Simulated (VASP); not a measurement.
# GeW (Fm-3m) in VASP: relaxation of cell and atoms with PBE

Aim: the relaxation of cell and atoms of GeW with PBE.

All numbers are computed with VASP 6.6.1; they aren't measurements. Logs are shortened: lines on timing, memory, paths and dates and some standing lists are left out, and cuts for length are marked.

**1. The cell of the first run**

Symmetry: Fm-3m, No. 225, cubic system. The conventional cell has a = 4.913 Å, b = 4.913 Å, c = 4.913 Å, α = 90.00°, β = 90.00°, γ = 90.00°. Within 3.2 Å of Ge (site symmetry m-3m) lie 6 W at 2.46 Å. Within 3.2 Å of W (site symmetry m-3m) lie 6 Ge at 2.46 Å.

The cell was generated, and may not be a known phase.

**2. Relaxation of cell and atoms, PBE**

Input file INCAR:

```
SYSTEM = GeW
PREC = Accurate ; ENCUT = 500
EDIFF = 1E-7 ; ISMEAR = 0
SIGMA = 0.2 ; LREAL = .False.
LASPH = .True. ; NELM = 120
ALGO = Normal ; ISIF = 3
LWAVE = .False. ; LCHARG = .False.
GGA = PE ; IBRION = 2
NSW = 36 ; EDIFFG = -0.08
GGA_COMPAT = .False. ; NELMIN = 4
```

Input file KPOINTS:

```
Automatic mesh
0
Gamma
  7 7 7
  0 0 0
```

Input file POSCAR:

```
GeW
1.0
    0.0000000000      2.4562751100      2.4562751100
    2.4562751100      0.0000000000      2.4562751100
    2.4562751100      2.4562751100      0.0000000000
Ge W
1 1
Direct
    0.5000000000      0.5000000000      0.5000000000
    0.0000000000      0.0000000000      0.0000000000
```

Potentials or basis: VASP PAW PBE potentials, release 64 (Ge_d, W_sv).

Command:

```sh
$ cat potpaw_PBE.64/Ge_d/POTCAR potpaw_PBE.64/W_sv/POTCAR > POTCAR
$ mpirun -np 1 vasp_std > vasp.out
```

OUTCAR:

```text
SYSTEM = GeW
   PREC = Accurate
   ENCUT = 500
   EDIFF = 1E-7
   ISMEAR = 0
   LREAL = .False.
   LASPH = .True.
   NELM = 120
   ISIF = 3
   GGA = PE
   IBRION = 2
   NSW = 36
   EDIFFG = -0.08
   NELMIN = 4

 ion  position               nearest neighbor table
   1  0.500  0.500  0.500-   2 2.46   2 2.46   2 2.46   2 2.46   2 2.46   2 2.46
   2  0.000  0.000  0.000-   1 2.46   1 2.46   1 2.46   1 2.46   1 2.46   1 2.46

  LATTYP: Found a face centered cubic cell.
 ALAT       =     4.9125502200

  Lattice vectors:

 A1 = (   0.0000000000,   2.4562751100,   2.4562751100)
 A2 = (   2.4562751100,   0.0000000000,   2.4562751100)
 A3 = (   2.4562751100,   2.4562751100,   0.0000000000)

Analysis of symmetry for initial positions (statically):
=====================================================================
 Subroutine PRICEL returns:
 Original cell was already a primitive cell.

 Routine SETGRP: Setting up the symmetry group for a
 face centered cubic supercell.

 Subroutine GETGRP returns: Found 48 space group operations
 (whereof 48 operations were pure point group operations)
 out of a pool of 48 trial point group operations.

The static configuration has the point symmetry O_h .

Analysis of symmetry for dynamics (positions and initial velocities):
=====================================================================
 Subroutine PRICEL returns:
 Original cell was already a primitive cell.

 Routine SETGRP: Setting up the symmetry group for a
 face centered cubic supercell.

 Subroutine GETGRP returns: Found 48 space group operations
 (whereof 48 operations were pure point group operations)
 out of a pool of 48 trial point group operations.

The dynamic configuration has the point symmetry O_h .

 Subroutine INISYM returns: Found 48 space group operations
 (whereof 48 operations are pure point group operations),
 and found     1 'primitive' translations

----------------------------------------------------------------------------------------

                                     Primitive cell

  volume of cell :      29.6388

  direct lattice vectors                    reciprocal lattice vectors
     0.000000000  2.456275110  2.456275110    -0.203560260  0.203560260  0.203560260
     2.456275110  0.000000000  2.456275110     0.203560260 -0.203560260  0.203560260
     2.456275110  2.456275110  0.000000000     0.203560260  0.203560260 -0.203560260

  length of vectors
     3.473697573  3.473697573  3.473697573     0.352576713  0.352576713  0.352576713

  position of ions in fractional coordinates (direct lattice)
     0.500000000  0.500000000  0.500000000
     0.000000000  0.000000000  0.000000000

  ion indices of the primitive-cell ions
   primitive index   ion index
                 1           1
                 2           2

----------------------------------------------------------------------------------------

[... 56 lines left out ...]
   ISTART =      0    job   : 0-new  1-cont  2-samecut
   ICHARG =      2    charge: 1-file 2-atom 10-const
   ISPIN  =      1    spin polarized calculation?
   LNONCOLLINEAR =      F non collinear calculations
   LSORBIT =      F    spin-orbit coupling
   LASPH  =      T    aspherical Exc in radial PAW
   ENCUT  =  500.0 eV  36.75 Ry    6.06 a.u.   6.33  6.33  6.33*2*pi/ulx,y,z
   NELM   =    120;   NELMIN=  4; NELMDL= -5     # of ELM steps
   EDIFF  = 0.1E-06   stopping-criterion for ELM
   LREAL  =      F    real-space projection
   EDIFFG = -.8E-01   stopping-criterion for IOM
   NSW    =     36    number of steps for IOM
   IBRION =      2    ionic relax: 0-MD 1-quasi-New 2-CG
   NFREE  =      1    steps in history (QN), initial steepest desc. (CG)
   ISIF   =      3    stress and relaxation
   ISYM   =      2    0-nonsym 1-usesym 2-fastsym
   POTIM  = 0.5000    time-step for ionic-motion
   TEBEG  =    0.0;   TEEND  =   0.0 temperature during run
   PSTRESS=    0.0 pullay stress
   NELECT =      28.0000    total number of electrons
   NUPDOWN=      -1.0000    fix difference up-down
   EMIN   =  10.00;   EMAX   =-10.00  energy-range for DOS
   EFERMI =   0.00;   METHOD = LEGACY
   ISMEAR =     0;   SIGMA  =   0.20  broadening in eV -4-tet -1-fermi 0-gaus
   EFERMI_NEDOS =   21; number of points for ismear=-14 and -15
   IALGO  =     38    algorithm
   IMIX   =      4    mixing-type and parameters
     AMIX     =   0.40;   BMIX     =  1.00
     AMIX_MAG =   1.60;   BMIX_MAG =  1.00
  volume/ion in A,a.u.               =      14.82       100.01
  Fermi-wavevector in a.u.,A,eV,Ry     =   1.606351  3.035564 35.107986  2.580364
  Thomas-Fermi vector in A             =   2.702553
   LORBIT       =      0    0 simple, 1 ext, 2 COOP (PROOUT), +10 PAW based schemes
   GGA     = PE    functional components
   LHFCALC =     F    Hartree Fock is set to
   AEXX    =    0.0000 exact exchange contribution
   IVDW    =     0    specifies the selected vdW correction
   LEPSILON=     F    determine dielectric tensor
   LRPA    =     F    only Hartree local field effects (RPA)
 conjugate gradient relaxation of ions
 non-spin polarized calculation
 Gauss-broadening in eV      SIGMA  =   0.20
  energy-cutoff  :      500.00
  volume of cell :       29.64
 maximum number of plane-waves:       761
 NGX is ok and might be reduce to    28

--------------------------------------- Ionic step        1  -------------------------------------------

 number of electron      27.9999996 magnetization

 Free energy of the ion-electron system (eV)
  ---------------------------------------------------
  ext. energy  EPLUGINS =         0.00000000
  ---------------------------------------------------
  free energy    TOTEN  =       -15.29497459 eV

  energy without entropy =      -15.26333841  energy(sigma->0) =      -15.27915650

 E-fermi :  11.0815     XC(G=0): -13.2199

 val. band max:       10.9878971427   @ k =  -0.4286   0.4286   0.1429
 cond. band min:      11.1203844096   @ k =  -0.2857   0.4286   0.1429
 fundamental gap:      0.1324872669
 Fermi energy:        11.0815054453

 k-point     1 :       0.0000    0.0000    0.0000
  band No.  band energies     occupation
      1     -63.3063      2.00000
      2     -27.5644      2.00000
      3     -27.5644      2.00000
      4     -27.5644      2.00000
      5     -13.6909      2.00000
      6     -13.6909      2.00000
[... 516 lines left out ...]
--------------------------------------- Ionic step        4  -------------------------------------------

 number of electron      27.9999993 magnetization

 Free energy of the ion-electron system (eV)
  ---------------------------------------------------
  ext. energy  EPLUGINS =         0.00000000
  ---------------------------------------------------
  free energy    TOTEN  =       -15.73653643 eV

  energy without entropy =      -15.69954890  energy(sigma->0) =      -15.71804267

 E-fermi :   9.0767     XC(G=0): -12.4025

 val. band max:        9.0736708675   @ k =   0.4286   0.4286   0.0000
 cond. band min:       9.3923588848   @ k =   0.4286   0.0000   0.0000
 fundamental gap:      0.3186880173
 Fermi energy:         9.0766987022

 k-point     1 :       0.0000    0.0000    0.0000
  band No.  band energies     occupation
      1     -65.4668      2.00000
      2     -29.6535      2.00000
      3     -29.6535      2.00000
      4     -29.6535      2.00000
      5     -15.4385      2.00000
      6     -15.4385      2.00000
[... 438 lines left out ...]
  FREE ENERGIE OF THE ION-ELECTRON SYSTEM (eV)
  ---------------------------------------------------
  free  energy   TOTEN  =       -15.7365364329 eV

  energy  without entropy=      -15.6995489031  energy(sigma->0) =      -15.71804267

 reached required accuracy - stopping structural energy minimisation
```

Wall time 45 s (1 thread of Intel Xeon (Emerald Rapids), shared host); peak memory 0.17 GiB.

What came out:

| Quantity | Value |
| --- | --- |
| Free energy | -15.7365 eV |
| Relaxed volume | 17.18 Å³/atom |
| Relaxed cell | a = 3.649 Å, b = 3.649 Å, c = 3.649 Å, α = 60.00°, β = 60.00°, γ = 60.00° |
| Space group after relaxing (to 0.1 Å) | Fm-3m (No. 225) |
| Energy gained by relaxing | 220.8 meV/atom |
| Ionic steps | 4 |
| Pressure after relaxing | -0.4 GPa |
| Band gap on the k mesh | zero (bands 14 and 15 overlap by 1.53 eV) |

The path:
| step | energy change (eV) | largest force (eV/Å) | pressure (GPa) | volume (Å³) |
| --- | --- | --- | --- | --- |
| 1 | 0.0000 | 0.0000 | 34.82 | 29.64 |
| 2 | 0.7604 | 0.0000 | -25.51 | 45.71 |
| 3 | -0.4385 | 0.0000 | -2.24 | 34.73 |
| 4 | -0.4416 | 0.0000 | -0.41 | 34.35 |

Final structure:
```yaml
crystal:
  lattice:
    - [0.00000, 2.58012, 2.58012]
    - [2.58012, 0.00000, 2.58012]
    - [2.58012, 2.58012, 0.00000]
  atoms:
    - { symbol: Ge, position: [0.50000, 0.50000, 0.50000] }
    - { symbol: W, position: [0.00000, 0.00000, 0.00000] }
```

Caveat: the volume moved by over 15 % at a fixed basis, so the end points are rough; spin-orbit coupling is left out, which moves the levels of the heavy elements.

The gap in the log of VASP goes by the Fermi energy; the results here count the filled bands.